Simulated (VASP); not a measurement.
## In15P16 (a cell with a defect): single point with PBE

System: In15P16 (a cell with a defect).

```
In P
1.0
    -5.90826    5.90826   -5.90826
     5.90826    5.90826    5.90826
     5.90826   -5.90826   -5.90826
In P
15 16
Cartesian
  2.8924 0.0882 -2.8716
  5.8274 -3.0026 -3.0265
  5.9223 -0.0074 -0.0004
  5.8677 2.9921 3.0045
  3.0361 -2.9990 -5.8106
  2.8978 2.9072 -0.0962
  3.0247 5.8703 3.0161
  0.0103 -0.0079 -5.9059
  0.1072 2.9071 -2.8779
  0.0092 5.9154 -0.0018
  5.9942 3.0041 -3.0100
  -2.9936 3.0021 -5.8318
  -3.0102 5.8494 -3.0242
  3.0110 2.9898 -5.9619
  3.0446 5.9972 -3.0309
  4.6066 -4.5927 -4.6055
  4.4256 -1.4797 -1.4769
  4.4155 1.4786 1.4635
  4.5553 4.5216 4.5483
  1.4895 -1.4737 -4.4097
  1.3174 1.3142 -1.3091
  1.4948 4.4211 1.4818
  7.4167 1.4835 -1.4627
  -1.4497 1.4809 -4.4076
  -1.4747 4.4238 -1.4844
  4.4357 1.4744 -4.4184
  4.4436 4.4318 -1.4984
  -4.5657 4.5453 -4.5805
  1.4734 1.4758 -7.4152
  1.5060 4.4314 -4.4282
  1.5020 7.3828 -1.4824
```

```
Program                : VASP 6.6.1
Task                   : single point
Functional             : PBE
Potentials or basis    : VASP PAW PBE potentials, release 64 (In_d, P)
Cutoff                 : 400 eV
k mesh                 : 1 × 1 × 1
Occupations            : fermi-dirac, width 0.01 eV
Spin                   : collinear spin
Fixed moment           : 1 μB
Dipole correction      : no
Charge                 : -2
Further INCAR settings : LREAL = Auto; ALGO = Normal; EDIFF = 1e-06; NBANDS = 162; NELECT = 277.0
```

* Largest force: 0.015 eV/Å
* Net moment: 1.00 μB per cell
* Site moments: In +0.00, +0.01 (each value once); P +0.03, +0.01, +0.12, +0.04, +0.02, +0.08 (each value once) μB
* Valence electrons inside the program's atomic spheres: In 11.46, 11.47 (each value once); P 2.50, 2.53, 2.52, 2.49 (each value once)

Forces in eV/Å, atoms in the order of the input:
```
In  -0.003  0.012  0.009
In  -0.006 -0.003 -0.004
In   0.000 -0.001 -0.003
In  -0.005  0.006  0.004
In   0.006 -0.008  0.008
In  -0.005 -0.004 -0.002
In   0.005 -0.008  0.003
In  -0.004  0.000  0.000
In   0.010 -0.007  0.005
In  -0.001 -0.003  0.000
In   0.008  0.006 -0.002
In  -0.002  0.005  0.007
In  -0.001 -0.012 -0.001
In   0.003  0.006  0.000
In   0.008  0.009 -0.004
P   -0.006  0.002  0.005
P    0.000 -0.002  0.001
P    0.006  0.001  0.000
P   -0.001 -0.007 -0.005
P    0.003 -0.004 -0.009
P    0.003  0.003 -0.006
P    0.000 -0.004 -0.004
P   -0.004  0.006  0.002
P   -0.002  0.004 -0.003
P   -0.002  0.011 -0.003
P   -0.005 -0.002 -0.005
P    0.004 -0.001  0.003
P    0.001  0.000  0.003
P    0.002 -0.003  0.005
P   -0.008 -0.002  0.002
P   -0.003 -0.001 -0.004
```

Run time: 8.5 min on 1 thread of Oxide Virtual Turin-like Processor, on a shared host, peak memory 0.88 GiB.

Caveat: the k points lie up to 0.75 Å⁻¹ apart; the cell carries a net charge on a neutralising background, which shifts energy and pressure; the total moment is fixed, so each spin has its own Fermi level and the state may be an excited one.
